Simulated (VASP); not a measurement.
# LaTiH3 (Amm2) in VASP: further runs, part 2 of 2

VASP 6.6.1. Earlier steps stand in the parts before.

**3. Relaxation of cell and atoms, PBE**

This run uses another cell than the first one, of 13.10 Å³/atom.

The input, INCAR:

```
PREC = Accurate
ENCUT = 600
EDIFF = 1E-7
ISMEAR = 0
SIGMA = 0.1
LREAL = F
LASPH = T
NELM = 100
ALGO = Normal
ISIF = 3
LWAVE = F
LCHARG = F
GGA = PE
IBRION = 2
NSW = 90
EDIFFG = -0.04
```

The input, KPOINTS:

```
regular mesh
0
Gamma
  4 4 4
```

The input, POSCAR:

```
LaTiH3
1.0
    4.0093084000      0.0000000000      0.0000000000
    0.0000000000      2.8561716200      2.8595660300
    0.0000000000     -2.8561716200      2.8595660300
La Ti H
1 1 3
Direct
    0.5000000000      0.5310000200      0.5310000200
    0.0000000000      0.0000000000      0.0000000000
    0.5000000000      0.5180000100      0.0380000000
    0.5000000000      0.0380000000      0.5180000100
    0.0000000000      0.5199999800      0.5199999800
```

Potentials or basis: VASP PAW PBE potentials, release 64 (La, Ti_sv, H).

Command:

```
cat potpaw_PBE.64/La/POTCAR potpaw_PBE.64/Ti_sv/POTCAR potpaw_PBE.64/H/POTCAR > POTCAR
mpirun -np 1 vasp_std > vasp.out
```

OUTCAR:

```text
PREC = Accurate
   ENCUT = 600
   EDIFF = 1E-7
   ISMEAR = 0
   LREAL = F
   LASPH = T
   NELM = 100
   ISIF = 3
   GGA = PE
   IBRION = 2
   NSW = 90
   EDIFFG = -0.04

 ion  position               nearest neighbor table
   1  0.500  0.531  0.531-   3 1.99   4 1.99   5 2.01   5 2.01   4 2.05   3 2.05
   2  0.000  0.000  0.000-
   3  0.500  0.518  0.038-   1 1.99   1 2.05
   4  0.500  0.038  0.518-   1 1.99   1 2.05
   5  0.000  0.520  0.520-   1 2.01   1 2.01

  LATTYP: Found a base centered orthorhombic cell.
 ALAT       =     5.7123432400
 B/A-ratio  =     1.0011884475
 C/A-ratio  =     0.7018675579

  Lattice vectors:

 A1 = (   0.0000000000,   2.8561716200,  -2.8595660300)
 A2 = (   0.0000000000,   2.8561716200,   2.8595660300)
 A3 = (   4.0093084000,   0.0000000000,   0.0000000000)

Analysis of symmetry for initial positions (statically):
=====================================================================
 Subroutine PRICEL returns:
 Original cell was already a primitive cell.

 Routine SETGRP: Setting up the symmetry group for a
 base centered orthorhombic supercell.

 Subroutine GETGRP returns: Found  4 space group operations
 (whereof  4 operations were pure point group operations)
 out of a pool of  8 trial point group operations.

The static configuration has the point symmetry C_2v.

[... 173 lines left out ...]
  external PRESSURE =     127.3514791 kB  Pullay stress =       0.0000000 kB
[... 98 lines left out ...]
  FREE ENERGIE OF THE ION-ELECTRON SYSTEM (eV)
  ---------------------------------------------------
  free  energy   TOTEN  =       -20.5045516875 eV

  energy  without entropy=      -20.4700966736  energy(sigma->0) =      -20.48732418

 E-fermi :   6.6440     XC(G=0): -10.0096

 val. band max:        6.6249579561   @ k =   0.2500   0.2500   0.2500
 cond. band min:       6.6877828548   @ k =   0.5000   0.2500   0.0000
 fundamental gap:      0.0628248986
 Fermi energy:         6.6440416754

 k-point     1 :       0.0000    0.0000    0.0000
  band No.  band energies     occupation
      1     -50.5363      2.00000
      2     -26.8646      2.00000
      3     -26.7581      2.00000
      4     -26.7430      2.00000
      5     -25.8474      2.00000
      6      -9.6589      2.00000
[... 397 lines left out ...]
      4     -26.7509      2.00000
      5     -25.6164      2.00000
      6     -10.5864      2.00000
[... 9 lines left out ...]
     16       7.8666      0.00000
     17       8.8461      0.00000

[... ionic steps 4 to 70 ...]

--------------------------------------- Ionic step       71  -------------------------------------------

 number of electron      25.9999999 magnetization

------------------------ aborting loop because EDIFF is reached ----------------------------------------
[... 73 lines left out ...]
--------------------------------------- Ionic step       73  -------------------------------------------

 number of electron      25.9999998 magnetization

 Free energy of the ion-electron system (eV)
  ---------------------------------------------------
  ext. energy  EPLUGINS =         0.00000000
  ---------------------------------------------------
  free energy    TOTEN  =       -23.66048828 eV

  energy without entropy =      -23.64323340  energy(sigma->0) =      -23.65186084

 E-fermi :   6.5870     XC(G=0):  -9.9830

 val. band max:        6.5855274237   @ k =   0.2500   0.2500   0.2500
 cond. band min:       6.6232325672   @ k =   0.5000   0.2500   0.0000
 fundamental gap:      0.0377051435
 Fermi energy:         6.5870290732

 k-point     1 :       0.0000    0.0000    0.0000
  band No.  band energies     occupation
      1     -50.5977      2.00000
      2     -26.9265      2.00000
      3     -26.8174      2.00000
      4     -26.8024      2.00000
      5     -25.9294      2.00000
      6      -9.7334      2.00000
[... 441 lines left out ...]
  FREE ENERGIE OF THE ION-ELECTRON SYSTEM (eV)
  ---------------------------------------------------
  free  energy   TOTEN  =       -23.6604882826 eV

  energy  without entropy=      -23.6432333982  energy(sigma->0) =      -23.65186084

 reached required accuracy - stopping structural energy minimisation
```

Wall time 17 min (1 thread of AMD EPYC 9R45 (Zen 5), shared host); peak memory 0.18 GiB.

Results:

```yaml
Free_energy: -23.6605 eV
Relaxed_volume: 13.25 Å³/atom
Relaxed_cell: a = 3.367 Å, b = 4.438 Å, c = 4.438 Å, α = 93.03°, β = 90.00°, γ = 90.00°
Space_group_after_relaxing_to_0.1_Å: Amm2 (No. 38)
Energy_gained_by_relaxing: 723.9 meV/atom
Ionic_steps: 73
Pressure_after_relaxing: -0.2 GPa
Largest_force_after_relaxing: 0.019 eV/Å
Band_gap_on_the_k_mesh: zero (bands 13 and 14 overlap by 0.60 eV)
```

Forces on the atoms (eV/Å):
```
La   0.000  0.000 -0.002
Ti   0.000  0.000 -0.012
H    0.000 -0.015  0.012
H    0.000  0.015  0.012
H    0.000  0.000 -0.010
```

The path:
| step | energy change (eV) | largest force (eV/Å) | pressure (GPa) | volume (Å³) |
| --- | --- | --- | --- | --- |
| 1 | 0.0000 | 0.4656 | 12.74 | 65.49 |
| 3 | -0.4636 | 0.4722 | -0.12 | 78.91 |
| 5 | -0.4719 | 0.1448 | -0.13 | 78.88 |
| 7 | -0.4770 | 0.1871 | -0.13 | 78.85 |
| 9 | -0.5157 | 0.3612 | 0.19 | 78.06 |
| 11 | -0.5415 | 0.8447 | 0.36 | 76.98 |
| 13 | -0.5562 | 0.9707 | 0.24 | 76.82 |
| 15 | -0.5927 | 1.4308 | -0.50 | 76.14 |
| 17 | -0.7587 | 1.9294 | -1.85 | 75.01 |
| 19 | -1.0433 | 2.6966 | -4.19 | 72.24 |
| 21 | -1.0379 | 5.2712 | 5.23 | 62.98 |
| 23 | -1.4813 | 2.2836 | 0.55 | 64.95 |
| 25 | -1.5370 | 2.1061 | -1.26 | 66.16 |
| 27 | -2.0196 | 3.8667 | 4.50 | 62.85 |
| 29 | -2.6463 | 2.7928 | 5.35 | 62.37 |
| 31 | -2.7636 | 2.1614 | 7.39 | 62.00 |
| 33 | -3.0753 | 1.1228 | -0.18 | 66.03 |
| 35 | -3.2970 | 0.7232 | -0.94 | 67.46 |
| 37 | -3.4153 | 0.3515 | -1.44 | 69.48 |
| 39 | -3.4394 | 0.2641 | 0.51 | 67.72 |
| 41 | -3.4641 | 0.2744 | -0.07 | 68.51 |
| 43 | -3.4687 | 0.4483 | -0.33 | 69.08 |
| 45 | -3.4855 | 0.1662 | -0.05 | 69.30 |
| 47 | -3.4896 | 0.2364 | 0.18 | 69.46 |
| 49 | -3.5041 | 0.2386 | -0.23 | 69.97 |
| 51 | -3.5231 | 0.0972 | -0.47 | 70.13 |
| 53 | -3.5334 | 0.1586 | 0.50 | 68.79 |
| 55 | -3.5520 | 0.4855 | 3.49 | 64.26 |
| 57 | -3.5582 | 0.5052 | 3.47 | 64.04 |
| 59 | -3.5674 | 0.6313 | 3.55 | 63.04 |
| 61 | -3.5755 | 0.5319 | 3.21 | 63.51 |
| 63 | -3.6105 | 0.1702 | 1.14 | 65.06 |
| 65 | -3.6144 | 0.1860 | 0.17 | 65.89 |
| 67 | -3.6144 | 0.1668 | 0.30 | 65.76 |
| 69 | -3.6169 | 0.0560 | 0.02 | 66.05 |
| 71 | -3.6173 | 0.0474 | -0.14 | 66.22 |
| 73 | -3.6196 | 0.0190 | -0.15 | 66.23 |

Final structure:
```cif
data_structure
_symmetry_space_group_name_H-M 'P 1'
_symmetry_Int_Tables_number 1
_cell_length_a 3.3675
_cell_length_b 4.4379
_cell_length_c 4.4379
_cell_angle_alpha 93.033
_cell_angle_beta 90.000
_cell_angle_gamma 90.000
_cell_volume 66.23
loop_
_atom_site_label
_atom_site_type_symbol
_atom_site_fract_x
_atom_site_fract_y
_atom_site_fract_z
_atom_site_occupancy
La1 La 0.50000 0.33373 0.33373 1
Ti1 Ti 0.00000 0.86123 0.86123 1
H1 H 0.50000 0.77167 0.06614 1
H2 H 0.50000 0.06614 0.77167 1
H3 H 0.00000 0.57423 0.57423 1
```

Levels at points of the mesh, in eV from the Fermi level:
```csv
k point,band 9,band 10,band 11,band 12,band 13,band 14,band 15,band 16,band 17
"(0.00, 0.00, 0.00)",-7.52,-4.46,-3.21,-0.78,-0.31,0.65,0.99,1.02,1.14
"(0.50, 0.00, 0.00)",-5.69,-4.29,-3.63,-0.54,-0.09,-0.06,0.24,0.60,1.14
"(0.00, 0.50, 0.00)",-6.24,-4.75,-3.65,-0.91,-0.07,0.31,0.76,0.93,1.06
"(0.50, 0.50, 0.00)",-4.92,-4.83,-4.32,-1.42,-0.75,0.88,1.11,1.85,2.16
"(0.00, 0.50, 0.50)",-6.85,-4.35,-2.67,-0.41,0.37,0.71,0.76,0.93,1.02
"(0.50, 0.50, 0.50)",-5.22,-4.58,-3.55,-1.31,-0.33,-0.22,0.73,1.21,2.20
```

Caveat: the k points lie up to 0.47 Å⁻¹ apart in the final cell, too coarse for converged energies and pressures of a metal; a cell axis changed by over 15 % at a fixed basis, so the end point is rough; spin-orbit coupling is left out, which moves the levels of the heavy elements.

The gap in the log of VASP goes by the Fermi energy; the results here count the filled bands.